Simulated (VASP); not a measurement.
Set up this calculation in VASP 6.6.1, as the native input.

```yaml
Task: single point
Functional: PBE
Potentials_or_basis: VASP PAW PBE potentials, release 64 (Cu)
Cutoff: 520 eV
k_mesh: 20 × 20 × 20
Occupations: fermi-dirac, width 0.03 eV
Spin: no spin polarisation
Dipole_correction: no
Further_INCAR_settings: ALGO = Normal; EDIFF = 1e-06; NBANDS = 12
```

The structure of Cu lies in POSCAR:

```
Cu
1.0
    0.0000000000      1.8027035214      1.8027035214
    1.8027035214      0.0000000000      1.8027035214
    1.8027035214      1.8027035214      0.0000000000
Cu
1
Direct
    0.0000000000      0.0000000000      0.0000000000
```

These files were run (other wordings do the same):

INCAR

```
SYSTEM = Cu
ALGO = Normal
EDIFF = 1E-6
ENCUT = 520
GGA = PE
ISIF = 2
ISMEAR = -1
LASPH = .True.
LCHARG = .True.
LELF = .True.
LREAL = .False.
LVHAR = .True.
LWAVE = .False.
NBANDS = 12
NELM = 60
PREC = Accurate
SIGMA = 0.03
```

KPOINTS

```
k-points
0
Gamma
  20 20 20
  0 0 0
```

Potentials or basis: VASP PAW PBE potentials, release 64 (Cu).

Launch:

```bash
$ cat potpaw_PBE.64/Cu/POTCAR > POTCAR
$ mpirun -np 1 vasp_std > vasp.out
```

Results of the run:

* Pressure: 3.5 GPa
* Band gap on the k mesh: zero (an odd number of electrons rules out a gap without spin polarisation)

Caveat: the cell stands under pressure.

It took 35 s on 1 thread of Intel Xeon 8259CL, with other jobs on the host, peak memory 0.15 GiB.
